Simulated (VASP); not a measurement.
Runs of VASP 6.6.1 on C. The structure is cubic, space group Fd-3m (No. 227). The conventional cell has a = 3.560 Å, b = 3.560 Å, c = 3.560 Å, α = 90.00°, β = 90.00°, γ = 90.00°. Within 2.1 Å of C (site symmetry -43m) lie 4 C at 1.54 Å. 

```csv
task,level,potentials or basis,k mesh,cutoff (eV),GW scheme,GW iterations,cutoff of the response function,frequency points,empty bands,gap on the mesh (eV),pressure (GPa)
single point,LDA,"VASP PAW LDA potentials, release 64 (C)",6 × 6 × 6,600,-,-,-,-,-,4.14,(b)
single point,PBE,"VASP PAW PBE potentials, release 64 (C)",12 × 12 × 12,600,-,-,-,-,-,4.17,4.2
single point,PBE,"VASP PAW PBE potentials, release 64 (C)",6 × 6 × 6,600,-,-,-,-,-,4.16,(a)
single point,r2SCAN,"VASP PAW PBE potentials, release 64 (C)",6 × 6 × 6,660,-,-,-,-,-,(c),0.2
```

Alike in all rows: no spin polarisation; cell a = 2.517 Å, angles 60.0°, 2 atoms; smearing gaussian 0.01 eV.

Estimate the missing entries.

(a) 4.3; (b) -10.0; (c) 4.36.

Caveats: some runs use coarse meshes; the PAW data sets were made with another functional, which shifts forces and pressure a little (some runs).

A k mesh can miss the band edges.

Wall times with 2 atoms in the input: LDA single point, 4 s; PBE single point (2 runs), 4.8 to 12 s each; r2SCAN single point, 21 s. They ran on one MPI rank of Intel Xeon 8259CL. Launch command: `mpirun -np 1 vasp_std > vasp.out`. Each time covers all that its run computed. The hosts were shared with other jobs, which can slow a run.
